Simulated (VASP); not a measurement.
# CsPbCl3 (Pm-3m) in VASP: notebook

Runs on CsPbCl3. Level: PBE+D3(BJ). Tasks: single point.

Program: VASP 6.6.1. These are calculated values, not measurements. Logs are shortened: lines on timing, memory, paths and dates and some standing lists are left out, and cuts for length are marked.

### 1 The cell of the first run

The structure is cubic, space group Pm-3m (No. 221). Conventional cell: a = 5.715 Å, b = 5.715 Å, c = 5.715 Å, α = 90.00°, β = 90.00°, γ = 90.00°. Cs (site symmetry m-3m) has 12 Cl at 4.04 Å and 8 Pb at 4.95 Å within 5.3 Å. Within 3.8 Å of Pb (site symmetry m-3m) lie 6 Cl at 2.86 Å. Cl (site symmetry 4/mmm) has 2 Pb at 2.86 Å within 3.8 Å.

### 2 Single point, PBE+D3(BJ)

INCAR

```
ALGO = Normal ; EDIFF = 1E-6
ENCUT = 500 ; GGA = PE
GGA_COMPAT = F ; ISIF = 2
ISMEAR = 0 ; IVDW = 12
LASPH = T ; LCHARG = F
LREAL = F ; LWAVE = F
NBANDS = 30 ; NELM = 120
PREC = Accurate ; SIGMA = 0.01
```

KPOINTS

```
k-points
0
Gamma
  4 4 4
```

POSCAR

```
CsPbCl3
1.0
    5.7149298697      0.0000000000      0.0000000000
    0.0000000000      5.7149298697      0.0000000000
    0.0000000000      0.0000000000      5.7149298697
Cs Pb Cl
1 1 3
Direct
    0.0000000000      0.0000000000      0.0000000000
    0.5000000000      0.5000000000      0.5000000000
    0.5000000000      0.5000000000      0.0000000000
    0.0000000000      0.5000000000      0.5000000000
    0.5000000000      0.0000000000      0.5000000000
```

Potentials or basis: VASP PAW PBE potentials, release 64 (Cs_sv, Pb_d, Cl).

Command:

```sh
$ cat potpaw_PBE.64/Cs_sv/POTCAR potpaw_PBE.64/Pb_d/POTCAR potpaw_PBE.64/Cl/POTCAR > POTCAR
$ mpirun -np 1 vasp_std > vasp.out
```

OUTCAR:

```text
EDIFF = 1E-6
   ENCUT = 500
   GGA = PE
   ISIF = 2
   ISMEAR = 0
   IVDW = 12
   LASPH = T
   LREAL = F
   NELM = 120
   PREC = Accurate
 IVDW          = 12

 ion  position               nearest neighbor table
   1  0.000  0.000  0.000-
   2  0.500  0.500  0.500-   3 2.86   4 2.86   5 2.86   3 2.86   5 2.86   4 2.86
   3  0.500  0.500  0.000-   2 2.86   2 2.86
   4  0.000  0.500  0.500-   2 2.86   2 2.86
   5  0.500  0.000  0.500-   2 2.86   2 2.86

  LATTYP: Found a simple cubic cell.
 ALAT       =     5.7149298697

  Lattice vectors:

 A1 = (   5.7149298697,   0.0000000000,   0.0000000000)
 A2 = (   0.0000000000,   5.7149298697,   0.0000000000)
 A3 = (   0.0000000000,   0.0000000000,   5.7149298697)

Analysis of symmetry for initial positions (statically):
=====================================================================
 Subroutine PRICEL returns:
 Original cell was already a primitive cell.

 Routine SETGRP: Setting up the symmetry group for a
 simple cubic supercell.

 Subroutine GETGRP returns: Found 48 space group operations
 (whereof 48 operations were pure point group operations)
 out of a pool of 48 trial point group operations.

The static configuration has the point symmetry O_h .

Analysis of symmetry for dynamics (positions and initial velocities):
=====================================================================
 Subroutine PRICEL returns:
 Original cell was already a primitive cell.

 Routine SETGRP: Setting up the symmetry group for a
 simple cubic supercell.

 Subroutine GETGRP returns: Found 48 space group operations
 (whereof 48 operations were pure point group operations)
 out of a pool of 48 trial point group operations.

The dynamic configuration has the point symmetry O_h .

 Subroutine INISYM returns: Found 48 space group operations
 (whereof 48 operations are pure point group operations),
 and found     1 'primitive' translations

----------------------------------------------------------------------------------------

                                     Primitive cell

  volume of cell :     186.6520

  direct lattice vectors                    reciprocal lattice vectors
     5.714929870  0.000000000  0.000000000     0.174980275  0.000000000  0.000000000
     0.000000000  5.714929870  0.000000000     0.000000000  0.174980275  0.000000000
     0.000000000  0.000000000  5.714929870     0.000000000  0.000000000  0.174980275

  length of vectors
     5.714929870  5.714929870  5.714929870     0.174980275  0.174980275  0.174980275

  position of ions in fractional coordinates (direct lattice)
     0.000000000  0.000000000  0.000000000
     0.500000000  0.500000000  0.500000000
     0.500000000  0.500000000  0.000000000
     0.000000000  0.500000000  0.500000000
     0.500000000  0.000000000  0.500000000

  ion indices of the primitive-cell ions
   primitive index   ion index
                 1           1
                 2           2
                 3           3
                 4           4
                 5           5

----------------------------------------------------------------------------------------

 KPOINTS: k-points

Automatic generation of k-mesh.
 Grid dimensions read from file:
 generate k-points for:    4    4    4

 Generating k-lattice:

  Cartesian coordinates                     Fractional coordinates (reciprocal lattice)
     0.043745069  0.000000000  0.000000000     0.250000000  0.000000000  0.000000000
     0.000000000  0.043745069  0.000000000     0.000000000  0.250000000  0.000000000
     0.000000000  0.000000000  0.043745069     0.000000000  0.000000000  0.250000000

  Length of vectors
     0.043745069  0.043745069  0.043745069

  Shift w.r.t. Gamma in fractional coordinates (k-lattice)
     0.000000000  0.000000000  0.000000000

 Subroutine IBZKPT returns following result:
 ===========================================

 Found     10 irreducible k-points:

 Following reciprocal coordinates:
            Coordinates               Weight
  0.000000  0.000000  0.000000      1.000000
  0.250000  0.000000  0.000000      6.000000
  0.500000  0.000000  0.000000      3.000000
  0.250000  0.250000  0.000000     12.000000
  0.500000  0.250000  0.000000     12.000000
  0.500000  0.500000  0.000000      3.000000
  0.250000  0.250000  0.250000      8.000000
  0.500000  0.250000  0.250000     12.000000
  0.500000  0.500000  0.250000      6.000000
  0.500000  0.500000  0.500000      1.000000
   k-points           NKPTS =     10   k-points in BZ     NKDIM =     10   number of bands    NBANDS=     30
   number of dos      NEDOS =    301   number of ions     NIONS =      5
   total plane-waves  NPLWV =  74088
   dimension x,y,z NGX =    42 NGY =   42 NGZ =   42
   dimension x,y,z NGXF=    84 NGYF=   84 NGZF=   84
   ions per type =               1   1   3
   NGX,Y,Z   is equivalent  to a cutoff of  12.22, 12.22, 12.22 a.u.
   NGXF,Y,Z  is equivalent  to a cutoff of  24.44, 24.44, 24.44 a.u.
 SYSTEM =  unknown system
   PREC   = accura    normal or accurate (medium, high low for compatibility)
   ISTART =      0    job   : 0-new  1-cont  2-samecut
   ICHARG =      2    charge: 1-file 2-atom 10-const
   ISPIN  =      1    spin polarized calculation?
   LNONCOLLINEAR =      F non collinear calculations
   LSORBIT =      F    spin-orbit coupling
   LASPH  =      T    aspherical Exc in radial PAW
   ENCUT  =  500.0 eV  36.75 Ry    6.06 a.u.  10.42 10.42 10.42*2*pi/ulx,y,z
   NELM   =    120;   NELMIN=  2; NELMDL= -5     # of ELM steps
   EDIFF  = 0.1E-05   stopping-criterion for ELM
   LREAL  =      F    real-space projection
   EDIFFG = 0.1E-04   stopping-criterion for IOM
   NSW    =      0    number of steps for IOM
   IBRION =     -1    ionic relax: 0-MD 1-quasi-New 2-CG
   NFREE  =      0    steps in history (QN), initial steepest desc. (CG)
   ISIF   =      2    stress and relaxation
   ISYM   =      2    0-nonsym 1-usesym 2-fastsym
   POTIM  = 0.5000    time-step for ionic-motion
   TEBEG  =    0.0;   TEEND  =   0.0 temperature during run
   PSTRESS=    0.0 pullay stress
   NELECT =      44.0000    total number of electrons
   NUPDOWN=      -1.0000    fix difference up-down
   EMIN   =  10.00;   EMAX   =-10.00  energy-range for DOS
   EFERMI =   0.00;   METHOD = LEGACY
   ISMEAR =     0;   SIGMA  =   0.01  broadening in eV -4-tet -1-fermi 0-gaus
   EFERMI_NEDOS =   21; number of points for ismear=-14 and -15
   IALGO  =     38    algorithm
   IMIX   =      4    mixing-type and parameters
     AMIX     =   0.40;   BMIX     =  1.00
     AMIX_MAG =   1.60;   BMIX_MAG =  1.00
  volume/ion in A,a.u.               =      37.33       251.92
  Fermi-wavevector in a.u.,A,eV,Ry     =   1.011303  1.911086 13.915150  1.022735
  Thomas-Fermi vector in A             =   2.144345
   LORBIT       =      0    0 simple, 1 ext, 2 COOP (PROOUT), +10 PAW based schemes
   GGA     = PE    functional components
   LHFCALC =     F    Hartree Fock is set to
   AEXX    =    0.0000 exact exchange contribution
   IVDW    =    12    specifies the selected vdW correction
   LEPSILON=     F    determine dielectric tensor
   LRPA    =     F    only Hartree local field effects (RPA)
 non-spin polarized calculation
 Gauss-broadening in eV      SIGMA  =   0.01
  energy-cutoff  :      500.00
  volume of cell :      186.65
 maximum number of plane-waves:      4780
 NGX is ok and might be reduce to    42

 number of electron      44.0000016 magnetization

 Free energy of the ion-electron system (eV)
  ---------------------------------------------------
  ext. energy  EPLUGINS =         0.00000000
  ---------------------------------------------------
  free energy    TOTEN  =       -17.54686055 eV

  energy without entropy =      -17.54686055  energy(sigma->0) =      -17.54686055

 E-fermi :   1.1446     XC(G=0):  -7.5732

 val. band max:        1.0841943453   @ k =   0.5000   0.5000   0.5000
 cond. band min:       3.2580707397   @ k =   0.5000   0.5000   0.5000
 fundamental gap:      2.1738763945
 Fermi energy:         1.1446154609

 k-point     1 :       0.0000    0.0000    0.0000
  band No.  band energies     occupation
      1     -19.9961      2.00000
      2     -15.4725      2.00000
      3     -15.4725      2.00000
      4     -15.3036      2.00000
      5     -15.3036      2.00000
      6     -15.3036      2.00000
[... 22 lines left out ...]
     29       7.1577      0.00000
     30       7.1577      0.00000

 k-point     2 :       0.2500    0.0000    0.0000
  band No.  band energies     occupation
      1     -19.9953      2.00000
      2     -15.4724      2.00000
      3     -15.4354      2.00000
      4     -15.3041      2.00000
      5     -15.3041      2.00000
      6     -15.3036      2.00000
[... 22 lines left out ...]
     29       6.8461      0.00000
     30       7.4941      0.00000

 k-point     3 :       0.5000    0.0000    0.0000
  band No.  band energies     occupation
      1     -19.9946      2.00000
      2     -15.4723      2.00000
      3     -15.3971      2.00000
      4     -15.3046      2.00000
      5     -15.3046      2.00000
      6     -15.3035      2.00000
[... 22 lines left out ...]
     29       7.1407      0.00000
     30       8.1821      0.00000

 k-point     4 :       0.2500    0.2500    0.0000
  band No.  band energies     occupation
      1     -19.9946      2.00000
      2     -15.4544      2.00000
      3     -15.4148      2.00000
      4     -15.3046      2.00000
      5     -15.3041      2.00000
      6     -15.3041      2.00000
[... 154 lines left out ...]
     29       7.4566      0.00000
     30       7.4802      0.00000

 k-point     9 :       0.5000    0.5000    0.2500
  band No.  band energies     occupation
      1     -19.9927      2.00000
      2     -15.3948      2.00000
      3     -15.3505      2.00000
      4     -15.3056      2.00000
      5     -15.3051      2.00000
      6     -15.3051      2.00000
[... 22 lines left out ...]
     29       7.1656      0.00000
     30       7.5621      0.00000

 k-point    10 :       0.5000    0.5000    0.5000
  band No.  band energies     occupation
      1     -19.9921      2.00000
      2     -15.3505      2.00000
      3     -15.3505      2.00000
      4     -15.3056      2.00000
      5     -15.3056      2.00000
      6     -15.3056      2.00000
[... 22 lines left out ...]
     29       6.9380      0.00000
     30       8.0872      0.00000

------------------------ aborting loop because EDIFF is reached ----------------------------------------

 Edisp (eV)   -0.94653

 E8    (eV) :    -0.4366

  FORCE on cell =-STRESS in cart. coord.  units (eV):
  Direction    XX          YY          ZZ          XY          YZ          ZX
  --------------------------------------------------------------------------------------
  -------------------------------------------------------------------------------------
  Total      -0.63673    -0.63673    -0.63673     0.00000    -0.00000     0.00000
  in kB      -5.46550    -5.46550    -5.46550     0.00000    -0.00000     0.00000
  external pressure =       -5.47 kB  Pullay stress =        0.00 kB

 VOLUME and BASIS-vectors are now :
 -----------------------------------------------------------------------------
  energy-cutoff  :      500.00
  volume of cell :      186.65
      direct lattice vectors                 reciprocal lattice vectors
     5.714929870  0.000000000  0.000000000     0.174980275  0.000000000  0.000000000
     0.000000000  5.714929870  0.000000000     0.000000000  0.174980275  0.000000000
     0.000000000  0.000000000  5.714929870     0.000000000  0.000000000  0.174980275

 POSITION                                       TOTAL-FORCE (eV/Angst)
 -----------------------------------------------------------------------------------
      0.00000      0.00000      0.00000         0.000000      0.000000      0.000000
      2.85746      2.85746      2.85746         0.000000      0.000000      0.000000
      2.85746      2.85746      0.00000         0.000000      0.000000      0.000000
      0.00000      2.85746      2.85746         0.000000      0.000000      0.000000
      2.85746      0.00000      2.85746         0.000000      0.000000      0.000000
 -----------------------------------------------------------------------------------
    total drift:                                0.000000     -0.000000     -0.000000

  FREE ENERGIE OF THE ION-ELECTRON SYSTEM (eV)
  ---------------------------------------------------
  free  energy   TOTEN  =       -18.4933899620 eV

  energy  without entropy=      -18.4933899620  energy(sigma->0) =      -18.49338996
```

Wall time 51 s (1 thread of Intel Xeon 8481C, shared host); peak memory 0.28 GiB.

Results:

| Quantity | Value |
| --- | --- |
| Free energy | -18.4934 eV |
| Pressure | -0.5 GPa |
| Band gap on the k mesh | 2.17 eV |
| Dispersion energy per atom | -0.189 eV |

Caveat: three body term missing; spin-orbit coupling is left out, which moves the levels of the heavy elements. A k mesh can miss the band edges.

(Part 1 of 2 ends here.)
